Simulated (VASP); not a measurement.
Write the native input for VASP 6.6.1 that does the following.

```
Task                   : single point
Functional             : r2SCAN
Potentials or basis    : VASP PAW PBE potentials, release 64 (Ni, O)
Cutoff                 : 660 eV
k mesh                 : 12 × 12 × 6
Occupations            : gaussian, width 0.02 eV
Spin                   : no spin polarisation
Dipole correction      : no
Further INCAR settings : ALGO = Normal; EDIFF = 1e-06; NBANDS = 18
```

NiO2:

```
Ni O
1.0
     2.40551   -1.38885   -0.00314
     2.40551    1.38885   -0.00314
    -1.59214    0.00000    4.74889
Ni O
1 2
Direct
  0.00000 0.00000 0.00000
  0.73242 0.73242 0.19792
  0.26758 0.26758 0.80208
```

The input as run:

POSCAR

```
NiO2
1.0
    2.4055074240     -1.3888492240     -0.0031374771
    2.4055074240      1.3888492240     -0.0031374771
   -1.5921367616      0.0000000000      4.7488907666
Ni O
1 2
Direct
    0.0000000000      0.0000000000      0.0000000000
    0.7324176416      0.7324176416      0.1979204376
    0.2675823584      0.2675823584      0.8020795624
```

INCAR.step1

```
PREC = Accurate
ENCUT = 660
ISMEAR = 0
SIGMA = 0.02
LREAL = F
LASPH = T
NELM = 120
NBANDS = 18
GGA = PE
ALGO = Normal
EDIFF = 1E-5
LWAVE = T
LCHARG = F
GGA_COMPAT = F
```

INCAR.step2

```
PREC = Accurate
ENCUT = 660
EDIFF = 1E-6
ISMEAR = 0
SIGMA = 0.02
LREAL = F
LASPH = T
NELM = 120
ALGO = Normal
ISIF = 2
LWAVE = F
LCHARG = F
METAGGA = R2SCAN
LMIXTAU = T
NBANDS = 18
ISTART = 1
GGA_COMPAT = F
```

KPOINTS

```
Automatic mesh
0
Gamma
  12 12 6
```

Potentials or basis: VASP PAW PBE potentials, release 64 (Ni, O).

The run is started by

```bash
$ cat potpaw_PBE.64/Ni/POTCAR potpaw_PBE.64/O/POTCAR > POTCAR
$ cp INCAR.step1 INCAR
$ mpirun -np 1 vasp_std > vasp.out
$ cp INCAR.step2 INCAR
$ mpirun -np 1 vasp_std > vasp.out
```

It gave:

The pressure is 0.7 GPa and the largest force is 0.122 eV/Å. The band gap on the k mesh is 1.46 eV (least direct gap 1.67 eV).

Caveat: the PAW data sets were made with another functional, which shifts forces and pressure a little; the run has no spin polarisation.

Run time: 8.3 min on 1 thread of Oxide Virtual Turin-like Processor, on a shared host, peak memory 0.28 GiB.
